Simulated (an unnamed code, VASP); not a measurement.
## One calculation of LaTlCl4, two programs

```xyz
12
Lattice="4.9022 0.0003 -0.0025 0.0003 4.9097 0.0018 -0.0079 0.0053 15.4026" Properties=species:S:1:pos:R:3 pbc="T T T"
La   -0.0020    4.9085    7.7027
La    0.0002    4.9078    0.0013
Tl    2.4503    2.4580    3.8493
Tl    2.4426    2.4648   11.5497
Cl    2.4493   -0.0016    6.0505
Cl    2.4448    0.0066   13.7498
Cl   -0.0039    2.4563    1.6512
Cl   -0.0071    2.4566    9.3513
Cl    2.4492    0.0029    1.6513
Cl    2.4454    0.0050    9.3532
Cl    4.9019    2.4536    6.0490
Cl    4.8983    2.4606   13.7509
```

Change from the starting cell: cell x2, atoms moved at random (sigma 0.05 Å) and cell strained at random (1.5 %), then relaxed without symmetry.

Alike in both runs: functional PBE; k mesh 4 × 4 × 1; occupations gaussian, width 0.1 eV; no spin polarisation.

The unnamed code relaxed the structure, and its values are those at the end. VASP's run is a single point on that final structure, the one shown.

|  | VASP | unnamed code |
| --- | --- | --- |
| version | VASP 6.6.1 | unnamed code |
| potentials or method | VASP PAW PBE potentials, release 64 (La, Tl_d, Cl) | scalar-relativistic, plane waves, PAW |
| plane-wave cutoff (eV) | 520 | 420 |
| valence electrons in the cell | 104 | 104 |

VASP gave:

- gap on the k mesh at the Fermi level (eV): 3.22
- least direct gap on the mesh (eV): 3.22
- pressure (GPa): -0.2
- rms of the force components (eV/Å): 0.008

Estimate the unnamed code's values.

gap on the k mesh at the Fermi level (eV): 3.16; least direct gap on the mesh (eV): 3.16; pressure (GPa): -0.1; rms of the force components (eV/Å): 0.006.

The functional is the same, so the differences come from potentials, cutoffs and numerics.

Spin-orbit coupling is off throughout.

Time and hardware:

- unnamed code: 116 s of wall time on 1 thread of an Intel Xeon at 2.7 GHz, started by `dft run input.yaml --threads 1 --pin off --max-ram 2560MiB --backend cpu --events-out ev --progress --plain --runs-dir out`.

Each time is that of a single run on a host shared with other jobs, which can slow it. The unnamed code's time covers its whole relaxation, of 5 steps. The unnamed code was a development build.
